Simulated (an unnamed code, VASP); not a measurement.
KP3Ru: VASP beside the unnamed code

The input INCAR:

```
PREC = Accurate
ENCUT = 600
EDIFF = 1E-7
ISMEAR = 0
SIGMA = 0.1
LREAL = False
LASPH = True
NELM = 60
ALGO = Normal
ISIF = 3
LWAVE = False
LCHARG = False
GGA = PE
IBRION = 2
NSW = 90
EDIFFG = -0.04
```

File KPOINTS:

```
Automatic mesh
0
Gamma
  4 4 4
```

File POSCAR:

```
KP3Ru
1.0
    4.6156638600      0.0000000000      0.0000000000
    0.0000000000      4.6156638600      0.0000000000
    0.0000000000      0.0000000000      4.6156638600
K P Ru
1 3 1
Direct
    0.5000000000      0.5000000000      0.5000000000
    0.0000000000      0.5000000000      0.5000000000
    0.5000000000      0.5000000000      0.0000000000
    0.5000000000      0.0000000000      0.5000000000
    0.0000000000      0.0000000000      0.0000000000
```

Input for the unnamed code:

```yaml
crystal:
  lattice:
    - [4.61566386, 0.0, 0.0]
    - [0.0, 4.61566386, 0.0]
    - [0.0, 0.0, 4.61566386]
  atoms:
    - { symbol: K, position: [0.5, 0.5, 0.5] }
    - { symbol: P, position: [0.0, 0.5, 0.5] }
    - { symbol: P, position: [0.5, 0.5, 0.0] }
    - { symbol: P, position: [0.5, 0.0, 0.5] }
    - { symbol: Ru, position: [0.0, 0.0, 0.0] }
basis:
  ecutwfc: 420
kpoints:
  mp_grid: { grid: [4, 4, 4] }
hamiltonian:
  xc: pbe
scf:
  occupations: { method: gaussian, width: 0.1 }
  lower_state_search: "off"
output:
  forces: true
  stress: true
  eigenvalues: true
relax:
  adjacent_minimum: "off"
  f_tol: 0.04
  max_steps: 70
  cell: { stress_tol: 0.4 }
```

Change from the starting cell: species swapped into the EuRh3C type (Pm-3m, No. 221).

Alike in both runs: task relaxation of cell and atoms; functional PBE; k mesh 4 × 4 × 4; occupations gaussian, width 0.1 eV; no spin polarisation.

|  | VASP | unnamed code |
| --- | --- | --- |
| version | VASP 6.6.1 | unnamed code |
| potentials or method | VASP PAW PBE potentials, release 64 (K_sv, P, Ru_pv), cutoff 600 eV | scalar-relativistic, plane waves, PAW |
| valence electrons in the cell | 38 | 40 |

The unnamed code gave:

```
gap on the k mesh at the Fermi level, each at its own relaxed structure (eV) : none
relaxed volume (Å³/atom)                                                     : 23.79
relaxed length of the cell vector where the two differ most in proportion (Å)              : 4.918
```

Which values does VASP return?

gap on the k mesh at the Fermi level, each at its own relaxed structure (eV): none; relaxed volume (Å³/atom): 23.78; relaxed length of the cell vector where the two differ most in proportion (Å): 4.917.

A gap of «none» marks a metal or a gap that the smearing closes. VASP's potentials hold 38 valence electrons a cell and the unnamed code's 40, so a difference there can come from the potentials and not from the codes.

Noted on VASP's run: the volume moved by over 15 %.

Run times:

- unnamed code: 11 s of wall time on 1 thread of an Intel Xeon Platinum 8259CL (Skylake/Cascade Lake), started by `dft run input.yaml --threads 1 --pin off --max-ram 2048MiB --backend cpu --events-out ev --progress --plain --runs-dir out`.

Each run was timed once on a shared host, so it is rough. The unnamed code's time covers its whole relaxation, of 5 steps. The unnamed code was a development build.
